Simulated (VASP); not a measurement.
# Sb (I4/mmm) in VASP: notebook, part 2 of 3

VASP 6.6.1.

## Step 3: Electric field gradients, PBEsol (equal xx and yy strain of +1 %)

INCAR reads:

```
SYSTEM = Sb
ALGO = Normal ; EDIFF = 1E-8
ENCUT = 400 ; GGA = PS
GGA_COMPAT = .False. ; ISIF = 2
ISMEAR = -1 ; LASPH = .True.
LCHARG = .False. ; LEFG = .True.
LREAL = .False. ; LWAVE = .False.
NBANDS = 8 ; NELM = 120
PREC = Accurate ; SIGMA = 0.05
```

KPOINTS reads:

```
k-points
0
Gamma
  12 12 12
  0 0 0
```

POSCAR reads:

```
Sb
1.0
    0.0000000000      2.3280500000      2.3050000000
    2.3280500000      0.0000000000      2.3050000000
    2.3280500000      2.3280500000      0.0000000000
Sb
1
Direct
    0.0000000000      0.0000000000      0.0000000000
```

Potentials or basis: VASP PAW PBE potentials, release 64 (Sb).

Launch:

```
cat potpaw_PBE.64/Sb/POTCAR > POTCAR
mpirun -np 1 vasp_std > vasp.out
```

OUTCAR:

```text
SYSTEM = Sb
   EDIFF = 1E-8
   ENCUT = 400
   GGA = PS
   ISIF = 2
   ISMEAR = -1
   LASPH = .True.
   LREAL = .False.
   NELM = 120
   PREC = Accurate

 ion  position               nearest neighbor table
   1  0.000  0.000  0.000-

  LATTYP: Found a body centered tetragonal cell.
 ALAT       =     3.2923598839
 C/A-ratio  =     1.4002114479

  Lattice vectors:

 A1 = (   0.0000000000,  -2.3280500000,  -2.3050000000)
 A2 = (   0.0000000000,   2.3280500000,  -2.3050000000)
 A3 = (   2.3280500000,   0.0000000000,   2.3050000000)

Analysis of symmetry for initial positions (statically):
=====================================================================
 Subroutine PRICEL returns:
 Original cell was already a primitive cell.

 Routine SETGRP: Setting up the symmetry group for a
 body centered tetragonal supercell.

 Subroutine GETGRP returns: Found 16 space group operations
 (whereof 16 operations were pure point group operations)
 out of a pool of 16 trial point group operations.

The static configuration has the point symmetry D_4h.

Analysis of symmetry for dynamics (positions and initial velocities):
=====================================================================
 Subroutine PRICEL returns:
 Original cell was already a primitive cell.

 Routine SETGRP: Setting up the symmetry group for a
 body centered tetragonal supercell.

 Subroutine GETGRP returns: Found 16 space group operations
 (whereof 16 operations were pure point group operations)
 out of a pool of 16 trial point group operations.

The dynamic configuration has the point symmetry D_4h.

 Subroutine INISYM returns: Found 16 space group operations
 (whereof 16 operations are pure point group operations),
 and found     1 'primitive' translations

----------------------------------------------------------------------------------------

                                     Primitive cell

  volume of cell :      24.9854

  direct lattice vectors                    reciprocal lattice vectors
     0.000000000  2.328050000  2.305000000    -0.214772020  0.214772020  0.216919740
     2.328050000  0.000000000  2.305000000     0.214772020 -0.214772020  0.216919740
     2.328050000  2.328050000  0.000000000     0.214772020  0.214772020 -0.216919740

  length of vectors
     3.276101617  3.276101617  3.292359884     0.373240156  0.373240156  0.373240156

  position of ions in fractional coordinates (direct lattice)
     0.000000000  0.000000000  0.000000000

  ion indices of the primitive-cell ions
   primitive index   ion index
                 1           1

----------------------------------------------------------------------------------------

 KPOINTS: k-points

Automatic generation of k-mesh.
 Grid dimensions read from file:
 generate k-points for:   12   12   12

 Generating k-lattice:

  Cartesian coordinates                     Fractional coordinates (reciprocal lattice)
    -0.017897668  0.017897668  0.018076645     0.083333333  0.000000000  0.000000000
[... 68 lines left out ...]
   TEBEG  =    0.0;   TEEND  =   0.0 temperature during run
   PSTRESS=    0.0 pullay stress
   NELECT =       5.0000    total number of electrons
   NUPDOWN=      -1.0000    fix difference up-down
   EMIN   =  10.00;   EMAX   =-10.00  energy-range for DOS
   EFERMI =   0.00;   METHOD = LEGACY
   ISMEAR =    -1;   SIGMA  =   0.05  broadening in eV -4-tet -1-fermi 0-gaus
   EFERMI_NEDOS =   21; number of points for ismear=-14 and -15
   IALGO  =     38    algorithm
   IMIX   =      4    mixing-type and parameters
     AMIX     =   0.40;   BMIX     =  1.00
     AMIX_MAG =   1.60;   BMIX_MAG =  1.00
  volume/ion in A,a.u.               =      24.99       168.61
  Fermi-wavevector in a.u.,A,eV,Ry     =   0.957568  1.809541 12.475680  0.916937
  Thomas-Fermi vector in A             =   2.086598
   LORBIT       =      0    0 simple, 1 ext, 2 COOP (PROOUT), +10 PAW based schemes
   GGA     = PS    functional components
   LHFCALC =     F    Hartree Fock is set to
   AEXX    =    0.0000 exact exchange contribution
   IVDW    =     0    specifies the selected vdW correction
   LEPSILON=     F    determine dielectric tensor
   LRPA    =     F    only Hartree local field effects (RPA)
 non-spin polarized calculation
  energy-cutoff  :      400.00
  volume of cell :       24.99
 maximum number of plane-waves:       471
 NGX is ok and might be reduce to    24

 number of electron       5.0000000 magnetization

 Free energy of the ion-electron system (eV)
  ---------------------------------------------------
  ext. energy  EPLUGINS =         0.00000000
  ---------------------------------------------------
  free energy    TOTEN  =        -4.28378022 eV

  energy without entropy =       -4.27688594  energy(sigma->0) =       -4.28033308

 E-fermi :   9.4360     XC(G=0): -10.6602

 val. band max:        9.4353079141   @ k =  -0.0833   0.4167   0.3333
 cond. band min:       9.4368209873   @ k =   0.4167   0.3333   0.0000
 fundamental gap:      0.0015130733
 Fermi energy:         9.4359558472

 k-point     1 :       0.0000    0.0000    0.0000
  band No.  band energies     occupation
      1      -4.1646      2.00000
      2      15.2618      0.00000
      3      15.2702      0.00000
      4      15.2702      0.00000
      5      19.6108      0.00000
      6      19.6108      0.00000
      7      19.6289      0.00000
      8      19.6719      0.00000
[... 243 lines left out ...]
 k-point    24 :      -0.4167    0.1667    0.0000
  band No.  band energies     occupation
      1       0.3794      2.00000
      2       3.7583      2.00000
      3      10.0443      0.00001
      4      12.3789      0.00000
      5      16.1651      0.00000
      6      20.3057      0.00000
      7      20.5937      0.00000
      8      23.9238      0.00000

 [... further k-points ...]

------------------------ aborting loop because EDIFF is reached ----------------------------------------

  FORCE on cell =-STRESS in cart. coord.  units (eV):
  Direction    XX          YY          ZZ          XY          YZ          ZX
  --------------------------------------------------------------------------------------
  -------------------------------------------------------------------------------------
  Total        0.5646116      0.5646116      0.5329468      0.0000000      0.0000000      0.0000000
  in kB       36.2055252     36.2055252     34.1750305      0.0000000      0.0000000      0.0000000
  external PRESSURE =      35.5286936 kB  Pullay stress =       0.0000000 kB

 VOLUME and BASIS-vectors are now :
 -----------------------------------------------------------------------------
  energy-cutoff  :      400.00
  volume of cell :       24.99
      direct lattice vectors                 reciprocal lattice vectors
     0.000000000  2.328050000  2.305000000    -0.214772020  0.214772020  0.216919740
     2.328050000  0.000000000  2.305000000     0.214772020 -0.214772020  0.216919740
     2.328050000  2.328050000  0.000000000     0.214772020  0.214772020 -0.216919740

 POSITION                                       TOTAL-FORCE (eV/Angst)
 -----------------------------------------------------------------------------------
      0.00000      0.00000      0.00000         0.000000      0.000000      0.000000
 -----------------------------------------------------------------------------------
    total drift:                                0.000000     -0.000000     -0.000000

  FREE ENERGIE OF THE ION-ELECTRON SYSTEM (eV)
  ---------------------------------------------------
  free  energy   TOTEN  =        -4.2837802226 eV

  energy  without entropy=       -4.2768859439  energy(sigma->0) =       -4.28033308

 Electric field gradients (V/A^2)
---------------------------------------------------------------------
 ion       V_xx      V_yy      V_zz      V_xy      V_xz      V_yz
---------------------------------------------------------------------
   1       2.261     2.261    -4.523    -0.000    -0.000    -0.000
---------------------------------------------------------------------

 Electric field gradients after diagonalization (V/A^2)
 (convention: |V_zz| > |V_xx| > |V_yy|)
----------------------------------------------------------------------
 ion       V_xx      V_yy      V_zz     asymmetry (V_yy - V_xx)/ V_zz
----------------------------------------------------------------------
   1       2.261     2.261    -4.523       0.000
----------------------------------------------------------------------

           NMR quadrupolar parameters

 Cq : quadrupolar parameter    Cq=e*Q*V_zz/h
 eta: asymmetry parameters     (V_yy - V_xx)/ V_zz
 Q  : nuclear electric quadrupole moment in mb (millibarn)
----------------------------------------------------------------------
 ion       Cq(MHz)       eta       Q (mb)
----------------------------------------------------------------------
   1      -0.011       0.000       1.000
----------------------------------------------------------------------
```

OSZICAR:

```text
N       E                     dE             d eps       ncg     rms          rms(c)
DAV:   1     0.291132875912E+01    0.29113E+01   -0.14818E+03  2640   0.324E+02
DAV:   2    -0.422018929737E+01   -0.71315E+01   -0.69260E+01  3600   0.474E+01
DAV:   3    -0.429084882105E+01   -0.70660E-01   -0.70429E-01  3144   0.522E+00
DAV:   4    -0.429103290925E+01   -0.18409E-03   -0.18408E-03  4200   0.321E-01
DAV:   5    -0.429103312028E+01   -0.21103E-06   -0.21075E-06  3264   0.663E-03    0.189E+00
DAV:   6    -0.428643458245E+01    0.45985E-02   -0.16087E-03  3256   0.190E-01    0.109E+00
DAV:   7    -0.428378850410E+01    0.26461E-02   -0.33350E-03  3000   0.272E-01    0.344E-02
DAV:   8    -0.428378073604E+01    0.77681E-05   -0.31790E-05  3656   0.450E-02    0.724E-03
DAV:   9    -0.428378061115E+01    0.12489E-06   -0.38249E-07  3776   0.446E-03    0.116E-03
DAV:  10    -0.428378034447E+01    0.26668E-06   -0.68134E-08  3384   0.136E-03    0.156E-03
DAV:  11    -0.428378022964E+01    0.11484E-06   -0.78430E-10  3424   0.228E-04    0.262E-04
DAV:  12    -0.428378022260E+01    0.70352E-08   -0.86660E-11  2040   0.511E-05
   1 F= -.42837802E+01 E0= -.42803331E+01  d E =-.689428E-02
```

It took 22 s on 1 thread of Intel Xeon 8481C, shared host; peak memory 0.15 GiB.

What came out:

| Item | Value |
| --- | --- |
| Free energy | -4.2838 eV |
| Pressure | 3.6 GPa |
| Band gap on the k mesh | zero (an odd number of electrons rules out a gap without spin polarisation) |
| Largest electric field gradient by atom | Sb -4.5 V/Å² |

Levels at points of the mesh, in eV from the Fermi level:
```
           k point  band 1  band 2  band 3  band 4  band 5  band 6
(0.00, 0.00, 0.00)  -13.60    5.83    5.83    5.83   10.17   10.17
(0.50, 0.00, 0.00)   -9.41   -6.37    3.86    4.03    8.62    9.19
(0.50, 0.50, 0.00)   -7.47   -5.34    0.25    0.25    4.06    4.47
(0.50, 0.00, 0.50)   -7.61   -5.42    0.34    0.42    4.20    4.57
```

Electric field gradients, principal values (V/Å²):
```tsv
atom	least	middle	greatest (by size)
1 Sb	2.261	2.261	-4.523
```

Caveat: the cell differs from its parent crystal (equal xx and yy strain of +1 %); the cell stands under pressure; without QUAD_EFG the Cq values of the log hold for a quadrupole moment of 1 mb, not for the nuclei; the PAW data sets were made with another functional, which shifts forces and pressure a little; spin-orbit coupling is left out, which moves the levels of the heavy elements; an odd number of electrons without spin polarisation forces a metal; a magnetic or distorted state may lie lower.

## Step 4: Electric field gradients, PBEsol (zz strain of -1 %)

INCAR reads:

```
  ALGO = Normal
  EDIFF = 1E-8
  ENCUT = 400
  GGA = PS
  GGA_COMPAT = False
  ISIF = 2
  ISMEAR = -1
  LASPH = True
  LCHARG = False
  LEFG = True
  LREAL = False
  LWAVE = False
  NBANDS = 8
  NELM = 120
  PREC = Accurate
  SIGMA = 0.05
```

KPOINTS reads:

```
k-points
0
Gamma
  12 12 12
```

POSCAR reads:

```
Sb
1.0
    0.0000000000      2.3050000000      2.2819500000
    2.3050000000      0.0000000000      2.2819500000
    2.3050000000      2.3050000000      0.0000000000
Sb
1
Direct
    0.0000000000      0.0000000000      0.0000000000
```

Potentials or basis: VASP PAW PBE potentials, release 64 (Sb).

Launch:

```
cat potpaw_PBE.64/Sb/POTCAR > POTCAR
mpirun -np 1 vasp_std > vasp.out
```

OUTCAR:

```text
EDIFF = 1E-8
   ENCUT = 400
   GGA = PS
   ISIF = 2
   ISMEAR = -1
   LASPH = True
   LREAL = False
   NELM = 120
   PREC = Accurate

 ion  position               nearest neighbor table
   1  0.000  0.000  0.000-

  LATTYP: Found a body centered tetragonal cell.
 ALAT       =     3.2597622613
 C/A-ratio  =     1.4000714267

  Lattice vectors:

 A1 = (   0.0000000000,  -2.3050000000,  -2.2819500000)
 A2 = (   0.0000000000,   2.3050000000,  -2.2819500000)
 A3 = (   2.3050000000,   0.0000000000,   2.2819500000)

Analysis of symmetry for initial positions (statically):
=====================================================================
 Subroutine PRICEL returns:
 Original cell was already a primitive cell.

 Routine SETGRP: Setting up the symmetry group for a
 body centered tetragonal supercell.

 Subroutine GETGRP returns: Found 16 space group operations
 (whereof 16 operations were pure point group operations)
 out of a pool of 16 trial point group operations.

The static configuration has the point symmetry D_4h.

Analysis of symmetry for dynamics (positions and initial velocities):
=====================================================================
 Subroutine PRICEL returns:
 Original cell was already a primitive cell.

 Routine SETGRP: Setting up the symmetry group for a
 body centered tetragonal supercell.

 Subroutine GETGRP returns: Found 16 space group operations
 (whereof 16 operations were pure point group operations)
 out of a pool of 16 trial point group operations.

The dynamic configuration has the point symmetry D_4h.

[... 152 lines left out ...]
  band No.  band energies     occupation
      1      -4.0019      2.00000
      2      15.9196      0.00000
      3      15.9311      0.00000
      4      15.9311      0.00000
      5      20.0412      0.00000
      6      20.1385      0.00000
      7      20.1385      0.00000
      8      20.2004      0.00000
[... 243 lines left out ...]
 k-point    24 :      -0.4167    0.1667    0.0000
  band No.  band energies     occupation
      1       0.7291      2.00000
      2       4.0012      2.00000
      3      10.5082      0.00001
      4      12.9042      0.00000
      5      16.6180      0.00000
      6      20.8577      0.00000
      7      21.2253      0.00000
      8      24.5011      0.00000

 [... further k-points ...]

------------------------ aborting loop because EDIFF is reached ----------------------------------------

  FORCE on cell =-STRESS in cart. coord.  units (eV):
  Direction    XX          YY          ZZ          XY          YZ          ZX
  --------------------------------------------------------------------------------------
  -------------------------------------------------------------------------------------
  Total        0.9229351      0.9229351      0.9358127      0.0000000      0.0000000      0.0000000
  in kB       60.9822975     60.9822975     61.8331727      0.0000000      0.0000000      0.0000000
  external PRESSURE =      61.2659226 kB  Pullay stress =       0.0000000 kB

 VOLUME and BASIS-vectors are now :
 -----------------------------------------------------------------------------
  energy-cutoff  :      400.00
  volume of cell :       24.25
      direct lattice vectors                 reciprocal lattice vectors
     0.000000000  2.305000000  2.281950000    -0.216919740  0.216919740  0.219110848
     2.305000000  0.000000000  2.281950000     0.216919740 -0.216919740  0.219110848
     2.305000000  2.305000000  0.000000000     0.216919740  0.216919740 -0.219110848

 POSITION                                       TOTAL-FORCE (eV/Angst)
 -----------------------------------------------------------------------------------
      0.00000      0.00000      0.00000         0.000000      0.000000     -0.000000
 -----------------------------------------------------------------------------------
    total drift:                                0.000000      0.000000      0.000000

  FREE ENERGIE OF THE ION-ELECTRON SYSTEM (eV)
  ---------------------------------------------------
  free  energy   TOTEN  =        -4.2616471027 eV

  energy  without entropy=       -4.2554337909  energy(sigma->0) =       -4.25854045

 Electric field gradients (V/A^2)
---------------------------------------------------------------------
 ion       V_xx      V_yy      V_zz      V_xy      V_xz      V_yz
---------------------------------------------------------------------
   1       2.228     2.228    -4.457     0.000     0.000     0.000
---------------------------------------------------------------------

 Electric field gradients after diagonalization (V/A^2)
 (convention: |V_zz| > |V_xx| > |V_yy|)
----------------------------------------------------------------------
 ion       V_xx      V_yy      V_zz     asymmetry (V_yy - V_xx)/ V_zz
----------------------------------------------------------------------
   1       2.228     2.228    -4.457       0.000
----------------------------------------------------------------------

           NMR quadrupolar parameters

 Cq : quadrupolar parameter    Cq=e*Q*V_zz/h
 eta: asymmetry parameters     (V_yy - V_xx)/ V_zz
 Q  : nuclear electric quadrupole moment in mb (millibarn)
----------------------------------------------------------------------
 ion       Cq(MHz)       eta       Q (mb)
----------------------------------------------------------------------
   1      -0.011       0.000       1.000
----------------------------------------------------------------------
```

OSZICAR:

```text
N       E                     dE             d eps       ncg     rms          rms(c)
DAV:   1     0.288803968527E+01    0.28880E+01   -0.14352E+03  2632   0.321E+02
DAV:   2    -0.419844061233E+01   -0.70865E+01   -0.68579E+01  3576   0.481E+01
DAV:   3    -0.426895794347E+01   -0.70517E-01   -0.70261E-01  3240   0.517E+00
DAV:   4    -0.426912637172E+01   -0.16843E-03   -0.16843E-03  4112   0.304E-01
DAV:   5    -0.426912665730E+01   -0.28558E-06   -0.28544E-06  3264   0.766E-03    0.201E+00
DAV:   6    -0.426442420228E+01    0.47025E-02   -0.13654E-03  3432   0.175E-01    0.116E+00
DAV:   7    -0.426165573707E+01    0.27685E-02   -0.29095E-03  3032   0.254E-01    0.324E-02
DAV:   8    -0.426164766889E+01    0.80682E-05   -0.28063E-05  3776   0.423E-02    0.743E-03
DAV:   9    -0.426164741488E+01    0.25401E-06   -0.37170E-07  3632   0.413E-03    0.119E-03
DAV:  10    -0.426164723193E+01    0.18296E-06   -0.50072E-08  3432   0.119E-03    0.155E-03
DAV:  11    -0.426164710691E+01    0.12502E-06   -0.65181E-10  3336   0.211E-04    0.204E-04
DAV:  12    -0.426164710267E+01    0.42394E-08   -0.74100E-11  2032   0.483E-05
   1 F= -.42616471E+01 E0= -.42585404E+01  d E =-.621331E-02
```

It took 12 s on 1 thread of Intel Xeon 8481C, shared host; peak memory 0.15 GiB.

What came out:

```yaml
Free_energy: -4.2616 eV
Pressure: 6.1 GPa
Band_gap_on_the_k_mesh: zero (an odd number of electrons rules out a gap without spin polarisation)
Largest_electric_field_gradient_by_atom: Sb -4.5 V/Å²
```

Electric field gradients, principal values (V/Å²):
```tsv
atom	least	middle	greatest (by size)
1 Sb	2.228	2.228	-4.457
```

Caveat: the cell differs from its parent crystal (zz strain of -1 %); the cell stands under pressure; without QUAD_EFG the Cq values of the log hold for a quadrupole moment of 1 mb, not for the nuclei; the PAW data sets were made with another functional, which shifts forces and pressure a little; spin-orbit coupling is left out, which moves the levels of the heavy elements; an odd number of electrons without spin polarisation forces a metal; a magnetic or distorted state may lie lower.

[end of part 2 of 3]

The gap in the log of VASP goes by the Fermi energy; the results here count the filled bands.